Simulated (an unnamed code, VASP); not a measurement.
# Li2O in VASP and in the unnamed code

```
Li O
1.0
     0.00000    2.24674    2.24674
     2.24674    0.00000    2.24674
     2.24674    2.24674    0.00000
Li O
2 1
Direct
  0.22396 0.25521 0.24479
  0.72396 0.75521 0.74479
  0.02259 0.99548 0.00452
```

Change from the starting cell: mode 5 frozen in at -0.070 Å and mode 6 at -0.047 Å (largest displacements).

Alike in both runs: task single point; functional LDA; k mesh 10 × 10 × 10; occupations gaussian, width 0.05 eV; no spin polarisation.

|  | VASP | unnamed code |
| --- | --- | --- |
| version | VASP 6.6.1 | unnamed code |
| potentials or method | VASP PAW LDA potentials, release 64 (Li_sv, O) | scalar-relativistic, plane waves, PAW |
| plane-wave cutoff (eV) | 750 | 520 |
| valence electrons in the cell | 12 | 12 |

VASP gave:

* gap on the k mesh at the Fermi level (eV): 4.88
* least direct gap on the mesh (eV): 5.83
* pressure (GPa): 1.3
* traceless stress, the component that is largest in VASP (GPa): 1.54
* rms of the force components (eV/Å): 0.434

Problem. What did the unnamed code give for the same quantities?

Solution. gap on the k mesh at the Fermi level (eV): 4.89; least direct gap on the mesh (eV): 5.82; pressure (GPa): 1.7; traceless stress, the component that is largest in VASP (GPa): 1.52; rms of the force components (eV/Å): 0.429.

LDA's correlation is that of Perdew and Zunger in VASP and of Perdew and Wang (1992) in the unnamed code. Atom by atom the forces differ by 0.005 eV/Å (rms over components).

Run times:

- unnamed code: 13 s of wall time on 1 thread of an Arm Neoverse N1, started by `dft run input.yaml --threads 1 --pin off --max-ram 2048MiB --backend cpu --events-out ev --progress --plain --runs-dir out`.

Each run was timed once on a host shared with other jobs, which can slow it. A run may also have computed things that aren't shown. The unnamed code was a development build. These times show the scale of the cost.
